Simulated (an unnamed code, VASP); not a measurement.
# Re: VASP beside the unnamed code

The input POSCAR:

```
Re
1.0
    2.7530814355      0.0000000000      0.0000000000
   -1.3765407178      2.3842384618      0.0000000000
    1.3765407178      0.7947461539      2.2478815791
Re
1
Direct
    0.0000000000      0.0000000000      0.0000000000
```

Contents of INCAR.step1:

```
PREC = Accurate
ENCUT = 660
ISMEAR = 0
SIGMA = 0.1
LREAL = False
LASPH = True
NELM = 120
NBANDS = 10
GGA = PE
ALGO = Normal
EDIFF = 1E-5
LWAVE = True
LCHARG = False
GGA_COMPAT = False
```

Contents of INCAR.step2:

```
PREC = Accurate
ENCUT = 660
EDIFF = 1E-6
ISMEAR = 0
SIGMA = 0.1
LREAL = False
LASPH = True
NELM = 120
ALGO = Normal
ISIF = 2
LWAVE = False
LCHARG = False
METAGGA = R2SCAN
LMIXTAU = True
NBANDS = 10
ISTART = 1
GGA_COMPAT = False
```

The input KPOINTS:

```
regular mesh
0
Gamma
  15 15 15
```

Input for the unnamed code:

```yaml
crystal:
  lattice:
    - [2.7530814355, 0.0, 0.0]
    - [-1.3765407178, 2.3842384618, 0.0]
    - [1.3765407178, 0.7947461539, 2.2478815791]
  atoms:
    - { symbol: Re, position: [0.0, 0.0, 0.0] }
kpoints:
  mp_grid: { grid: [15, 15, 15] }
hamiltonian:
  xc: r2scan
  pseudopotentials: { kind: nc, accuracy: standard }
scf:
  occupations: { method: gaussian, width: 0.1 }
  lower_state_search: light
output:
  forces: true
  eigenvalues: true
  stress: true
```

Alike in both runs: task single point; functional r2SCAN; k mesh 15 × 15 × 15; occupations gaussian, width 0.1 eV; no spin polarisation.

|  | VASP | unnamed code |
| --- | --- | --- |
| version | VASP 6.6.1 | unnamed code |
| potentials or method | VASP PAW PBE potentials, release 64 (Re) | scalar-relativistic, plane waves |
| plane-wave cutoff (eV) | 660 | 980 |
| valence electrons in the cell | 7 | 15 |

```csv
,VASP,unnamed code,unnamed code less VASP
gap on the k mesh at the Fermi level (eV),none,none,-
pressure (GPa),0.0,-2.4,-2.40
```

VASP's potentials were made for PBE, not for r2SCAN. A gap of «none» marks a metal or a gap that the smearing closes. VASP's potentials hold 7 valence electrons a cell and the unnamed code's 15, so a difference there can come from the potentials and not from the codes. The unnamed code's warnings: pbe made norm conserving files.

Neither program's run includes spin-orbit coupling.

Time and hardware:

|  | VASP | unnamed code |
| --- | --- | --- |
| wall time | not given | 1.5 s |
| run on | 1 core | 2 threads |
| processor | AMD EPYC 9R45 (Zen 5) | AMD EPYC 9R45 (Zen 5) |
| launch command | `mpirun -np 1 vasp_std > vasp.out` | `dft run input.yaml --threads 2 --pin off --max-ram 6144MiB --backend cpu --events-out ev --progress --plain --runs-dir out` |

Each time is that of a single run on a host shared with other jobs, which can slow it. A time includes anything else that the run computed. The unnamed code was a development build.
